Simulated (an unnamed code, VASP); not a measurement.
# TiAl in VASP and in the unnamed code

```
Ti Al
1.0
     5.47452    0.00000    0.00000
    -2.73726    4.74108    0.00000
     0.00000    0.00000    4.73742
Ti Al
3 3
Direct
  0.50000 0.00000 0.00000
  0.50000 0.50000 0.00000
  0.00000 0.50000 0.00000
  0.00000 0.00000 0.00000
  0.33333 0.66667 0.50000
  0.66667 0.33333 0.50000
```

Alike in both runs: functional PBE; k mesh 6 × 6 × 4; occupations gaussian, width 0.1 eV; no spin polarisation.

The unnamed code relaxed the structure, and its values are those at the end. VASP's run is a single point on that final structure, the one shown.

|  | VASP | unnamed code |
| --- | --- | --- |
| version | VASP 6.6.1 | unnamed code |
| potentials or method | VASP PAW PBE potentials, release 64 (Ti_sv, Al) | scalar-relativistic, plane waves, PAW |
| plane-wave cutoff (eV) | 520 | 420 |
| valence electrons in the cell | 45 | 45 |

```csv
,VASP,unnamed code,unnamed code less VASP
gap on the k mesh at the Fermi level (eV),none,none,-
pressure (GPa),-0.1,0.0,+0.11
```

A gap of «none» marks a metal or a gap that the smearing closes.

Cost of the runs:

|  | VASP | unnamed code |
| --- | --- | --- |
| wall time | not given | 17 s |
| run on | 1 core | 1 thread |
| processor | AMD EPYC 7R13 (Zen 3) | Intel Xeon 6975P-C (Granite Rapids) |
| launch command | `mpirun -np 1 vasp_std > vasp.out` | `dft run input.yaml --threads 1 --pin off --max-ram 2560MiB --backend cpu --events-out ev --progress --plain --runs-dir out` |

Each time is that of a single run on a shared host, so it is rough. The unnamed code's time covers its whole relaxation, of 8 steps. The unnamed code was a development build.
